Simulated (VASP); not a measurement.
# SnTe (Fm-3m) in VASP: single point with PBE+D3(BJ)

Aim: the single point of SnTe with PBE+D3(BJ).

Program: VASP 6.6.1. These are calculated values, not measurements. Logs are shortened: lines on timing, memory, paths and dates and some standing lists are left out, and cuts for length are marked.

### 1 The cell of the first run

It takes space group Fm-3m (No. 225, cubic). The conventional cell has a = 6.309 Å, b = 6.309 Å, c = 6.309 Å, α = 90.00°, β = 90.00°, γ = 90.00°. Within 4.2 Å of Sn (site symmetry m-3m) lie 6 Te at 3.15 Å. Within 4.2 Å of Te (site symmetry m-3m) lie 6 Sn at 3.15 Å.

### 2 Single point, PBE+D3(BJ)

Input file INCAR:

```
SYSTEM = SnTe
PREC = Accurate
ENCUT = 500
EDIFF = 1E-6
ISMEAR = 0
SIGMA = 0.01
LREAL = .FALSE.
LASPH = .TRUE.
NELM = 120
ALGO = Normal
ISIF = 2
LWAVE = .FALSE.
LCHARG = .FALSE.
GGA = PE
IVDW = 12
NBANDS = 17
GGA_COMPAT = .FALSE.
```

Input file KPOINTS:

```
Automatic mesh
0
G
  10 10 10
  0 0 0
```

Input file POSCAR:

```
SnTe
1.0
    0.0000000000      3.1542574758      3.1542574758
    3.1542574758      0.0000000000      3.1542574758
    3.1542574758      3.1542574758      0.0000000000
Sn Te
1 1
Direct
    0.0000000000      0.0000000000      0.0000000000
    0.5000000000      0.5000000000      0.5000000000
```

Potentials or basis: VASP PAW PBE potentials, release 64 (Sn_d, Te).

Run with:

```sh
$ cat potpaw_PBE.64/Sn_d/POTCAR potpaw_PBE.64/Te/POTCAR > POTCAR
$ mpirun -np 1 vasp_std > vasp.out
```

OUTCAR:

```text
SYSTEM = SnTe
   PREC = Accurate
   ENCUT = 500
   EDIFF = 1E-6
   ISMEAR = 0
   LREAL = .FALSE.
   LASPH = .TRUE.
   NELM = 120
   ISIF = 2
   GGA = PE
   IVDW = 12
 IVDW          = 12

 ion  position               nearest neighbor table
   1  0.000  0.000  0.000-   2 3.15   2 3.15   2 3.15   2 3.15   2 3.15   2 3.15
   2  0.500  0.500  0.500-   1 3.15   1 3.15   1 3.15   1 3.15   1 3.15   1 3.15

  LATTYP: Found a face centered cubic cell.
 ALAT       =     6.3085149516

  Lattice vectors:

 A1 = (   0.0000000000,   3.1542574758,   3.1542574758)
 A2 = (   3.1542574758,   0.0000000000,   3.1542574758)
 A3 = (   3.1542574758,   3.1542574758,   0.0000000000)

Analysis of symmetry for initial positions (statically):
=====================================================================
 Subroutine PRICEL returns:
 Original cell was already a primitive cell.

 Routine SETGRP: Setting up the symmetry group for a
 face centered cubic supercell.

 Subroutine GETGRP returns: Found 48 space group operations
 (whereof 48 operations were pure point group operations)
 out of a pool of 48 trial point group operations.

The static configuration has the point symmetry O_h .

Analysis of symmetry for dynamics (positions and initial velocities):
=====================================================================
 Subroutine PRICEL returns:
 Original cell was already a primitive cell.

 Routine SETGRP: Setting up the symmetry group for a
 face centered cubic supercell.

 Subroutine GETGRP returns: Found 48 space group operations
 (whereof 48 operations were pure point group operations)
 out of a pool of 48 trial point group operations.

The dynamic configuration has the point symmetry O_h .

 Subroutine INISYM returns: Found 48 space group operations
 (whereof 48 operations are pure point group operations),
 and found     1 'primitive' translations

----------------------------------------------------------------------------------------

                                     Primitive cell

  volume of cell :      62.7656

  direct lattice vectors                    reciprocal lattice vectors
     0.000000000  3.154257476  3.154257476    -0.158515912  0.158515912  0.158515912
     3.154257476  0.000000000  3.154257476     0.158515912 -0.158515912  0.158515912
     3.154257476  3.154257476  0.000000000     0.158515912  0.158515912 -0.158515912

  length of vectors
     4.460793701  4.460793701  4.460793701     0.274557613  0.274557613  0.274557613

  position of ions in fractional coordinates (direct lattice)
     0.000000000  0.000000000  0.000000000
     0.500000000  0.500000000  0.500000000

  ion indices of the primitive-cell ions
   primitive index   ion index
                 1           1
                 2           2

----------------------------------------------------------------------------------------

 KPOINTS: Automatic mesh

Automatic generation of k-mesh.
 Grid dimensions read from file:
 generate k-points for:   10   10   10

 Generating k-lattice:

  Cartesian coordinates                     Fractional coordinates (reciprocal lattice)
    -0.015851591  0.015851591  0.015851591     0.100000000  0.000000000  0.000000000
     0.015851591 -0.015851591  0.015851591     0.000000000  0.100000000  0.000000000
     0.015851591  0.015851591 -0.015851591     0.000000000  0.000000000  0.100000000

  Length of vectors
     0.027455761  0.027455761  0.027455761

  Shift w.r.t. Gamma in fractional coordinates (k-lattice)
     0.000000000  0.000000000  0.000000000

 Subroutine IBZKPT returns following result:
 ===========================================

 Found     47 irreducible k-points:

 Following reciprocal coordinates:
            Coordinates               Weight
  0.000000  0.000000  0.000000      1.000000
  0.100000  0.000000  0.000000      8.000000
  0.200000  0.000000  0.000000      8.000000
  0.300000  0.000000  0.000000      8.000000
  0.400000  0.000000  0.000000      8.000000
  0.500000  0.000000  0.000000      4.000000
[... 16 lines left out ...]
  0.300000  0.300000  0.000000      6.000000
  0.400000  0.300000  0.000000     24.000000
 [... further k-points ...]
   k-points           NKPTS =     47   k-points in BZ     NKDIM =     47   number of bands    NBANDS=     17
   number of dos      NEDOS =    301   number of ions     NIONS =      2
   total plane-waves  NPLWV =  46656
   dimension x,y,z NGX =    36 NGY =   36 NGZ =   36
   dimension x,y,z NGXF=    72 NGYF=   72 NGZF=   72
   ions per type =               1   1
   NGX,Y,Z   is equivalent  to a cutoff of  13.42, 13.42, 13.42 a.u.
   NGXF,Y,Z  is equivalent  to a cutoff of  26.83, 26.83, 26.83 a.u.
 SYSTEM =  SnTe
   PREC   = accura    normal or accurate (medium, high low for compatibility)
   ISTART =      0    job   : 0-new  1-cont  2-samecut
   ICHARG =      2    charge: 1-file 2-atom 10-const
   ISPIN  =      1    spin polarized calculation?
   LNONCOLLINEAR =      F non collinear calculations
   LSORBIT =      F    spin-orbit coupling
   LASPH  =      T    aspherical Exc in radial PAW
   ENCUT  =  500.0 eV  36.75 Ry    6.06 a.u.   8.13  8.13  8.13*2*pi/ulx,y,z
   NELM   =    120;   NELMIN=  2; NELMDL= -5     # of ELM steps
   EDIFF  = 0.1E-05   stopping-criterion for ELM
   LREAL  =      F    real-space projection
   EDIFFG = 0.1E-04   stopping-criterion for IOM
   NSW    =      0    number of steps for IOM
   IBRION =     -1    ionic relax: 0-MD 1-quasi-New 2-CG
   NFREE  =      0    steps in history (QN), initial steepest desc. (CG)
   ISIF   =      2    stress and relaxation
   ISYM   =      2    0-nonsym 1-usesym 2-fastsym
   POTIM  = 0.5000    time-step for ionic-motion
   TEBEG  =    0.0;   TEEND  =   0.0 temperature during run
   PSTRESS=    0.0 pullay stress
   NELECT =      20.0000    total number of electrons
   NUPDOWN=      -1.0000    fix difference up-down
   EMIN   =  10.00;   EMAX   =-10.00  energy-range for DOS
   EFERMI =   0.00;   METHOD = LEGACY
   ISMEAR =     0;   SIGMA  =   0.01  broadening in eV -4-tet -1-fermi 0-gaus
   EFERMI_NEDOS =   21; number of points for ismear=-14 and -15
   IALGO  =     38    algorithm
   IMIX   =      4    mixing-type and parameters
     AMIX     =   0.40;   BMIX     =  1.00
     AMIX_MAG =   1.60;   BMIX_MAG =  1.00
  volume/ion in A,a.u.               =      31.38       211.78
  Fermi-wavevector in a.u.,A,eV,Ry     =   1.118178  2.113050 17.011670  1.250322
  Thomas-Fermi vector in A             =   2.254807
   LORBIT       =      0    0 simple, 1 ext, 2 COOP (PROOUT), +10 PAW based schemes
   GGA     = PE    functional components
   LHFCALC =     F    Hartree Fock is set to
   AEXX    =    0.0000 exact exchange contribution
   IVDW    =    12    specifies the selected vdW correction
   LEPSILON=     F    determine dielectric tensor
   LRPA    =     F    only Hartree local field effects (RPA)
 non-spin polarized calculation
 Gauss-broadening in eV      SIGMA  =   0.01
  energy-cutoff  :      500.00
  volume of cell :       62.77
 maximum number of plane-waves:      1639
 NGX is ok and might be reduce to    36

 number of electron      19.9999999 magnetization

 Free energy of the ion-electron system (eV)
  ---------------------------------------------------
  ext. energy  EPLUGINS =         0.00000000
  ---------------------------------------------------
  free energy    TOTEN  =        -7.54531717 eV

  energy without entropy =       -7.54531717  energy(sigma->0) =       -7.54531717

 E-fermi :   6.9767     XC(G=0):  -9.4798

 val. band max:        6.9319989558   @ k =   0.5000   0.0000   0.0000
 cond. band min:       7.0178542486   @ k =   0.5000   0.0000   0.0000
 fundamental gap:      0.0858552928
 Fermi energy:         6.9767462245

 k-point     1 :       0.0000    0.0000    0.0000
  band No.  band energies     occupation
      1     -14.9837      2.00000
      2     -14.9837      2.00000
      3     -14.9781      2.00000
      4     -14.9781      2.00000
      5     -14.9781      2.00000
      6      -5.8632      2.00000
[... 9 lines left out ...]
     16      11.6734      0.00000
     17      13.7552      0.00000

 k-point     2 :       0.1000    0.0000    0.0000
  band No.  band energies     occupation
      1     -14.9840      2.00000
      2     -14.9840      2.00000
      3     -14.9779      2.00000
      4     -14.9775      2.00000
      5     -14.9775      2.00000
      6      -5.7790      2.00000
[... 9 lines left out ...]
     16      11.8822      0.00000
     17      14.4195      0.00000

 k-point     3 :       0.2000    0.0000    0.0000
  band No.  band energies     occupation
      1     -14.9852      2.00000
      2     -14.9852      2.00000
      3     -14.9775      2.00000
      4     -14.9759      2.00000
      5     -14.9759      2.00000
      6      -5.5356      2.00000
[... 9 lines left out ...]
     16      12.4627      0.00000
     17      15.8504      0.00000

 k-point     4 :       0.3000    0.0000    0.0000
  band No.  band energies     occupation
      1     -14.9869      2.00000
      2     -14.9869      2.00000
      3     -14.9771      2.00000
      4     -14.9737      2.00000
      5     -14.9737      2.00000
      6      -5.1695      2.00000
[... 9 lines left out ...]
     16      13.3766      0.00000
     17      17.6185      0.00000
[... 343 lines left out ...]
      1     -14.9874      2.00000
      2     -14.9868      2.00000
      3     -14.9765      2.00000
      4     -14.9743      2.00000
      5     -14.9729      2.00000
      6      -5.0512      2.00000
[... 9 lines left out ...]
     16      15.0049      0.00000
     17      15.4196      0.00000

 k-point    23 :       0.3000    0.3000    0.0000
  band No.  band energies     occupation
      1     -14.9942      2.00000
      2     -14.9806      2.00000
      3     -14.9806      2.00000
      4     -14.9712      2.00000
      5     -14.9712      2.00000
      6      -4.9609      2.00000
[... 9 lines left out ...]
     16      15.4776      0.00000
     17      15.4824      0.00000

 k-point    24 :       0.4000    0.3000    0.0000
  band No.  band energies     occupation
      1     -14.9962      2.00000
      2     -14.9808      2.00000
      3     -14.9805      2.00000
      4     -14.9701      2.00000
      5     -14.9697      2.00000
      6      -4.6809      2.00000
[... 9 lines left out ...]
     16      16.1509      0.00000
     17      16.5588      0.00000

 [... further k-points ...]

------------------------ aborting loop because EDIFF is reached ----------------------------------------

 Edisp (eV)   -0.79914

 E8    (eV) :    -0.3766

  FORCE on cell =-STRESS in cart. coord.  units (eV):
  Direction    XX          YY          ZZ          XY          YZ          ZX
  --------------------------------------------------------------------------------------
  -------------------------------------------------------------------------------------
  Total      -0.02661    -0.02661    -0.02661    -0.00000    -0.00000     0.00000
  in kB      -0.67929    -0.67929    -0.67929    -0.00000    -0.00000     0.00000
  external pressure =       -0.68 kB  Pullay stress =        0.00 kB

 VOLUME and BASIS-vectors are now :
 -----------------------------------------------------------------------------
  energy-cutoff  :      500.00
  volume of cell :       62.77
      direct lattice vectors                 reciprocal lattice vectors
     0.000000000  3.154257476  3.154257476    -0.158515912  0.158515912  0.158515912
     3.154257476  0.000000000  3.154257476     0.158515912 -0.158515912  0.158515912
     3.154257476  3.154257476  0.000000000     0.158515912  0.158515912 -0.158515912

 POSITION                                       TOTAL-FORCE (eV/Angst)
 -----------------------------------------------------------------------------------
      0.00000      0.00000      0.00000         0.000000      0.000000      0.000000
      3.15426      3.15426      3.15426         0.000000      0.000000     -0.000000
 -----------------------------------------------------------------------------------
    total drift:                               -0.000000      0.000000      0.000000

  FREE ENERGIE OF THE ION-ELECTRON SYSTEM (eV)
  ---------------------------------------------------
  free  energy   TOTEN  =        -8.3444531395 eV

  energy  without entropy=       -8.3444531395  energy(sigma->0) =       -8.34445314
```

Run time: 54 s. Hardware: 1 thread of Intel Xeon (Emerald Rapids), shared host; peak memory 0.23 GiB.

What came out:

```yaml
Free_energy: -8.3445 eV
Pressure: -0.1 GPa
Band_gap_on_the_k_mesh: 0.09 eV
Dispersion_energy_per_atom: -0.400 eV
```

Caveat: semilocal functionals underestimate gaps, and a narrow one can read as zero; spin-orbit coupling is left out, which moves the levels of the heavy elements.
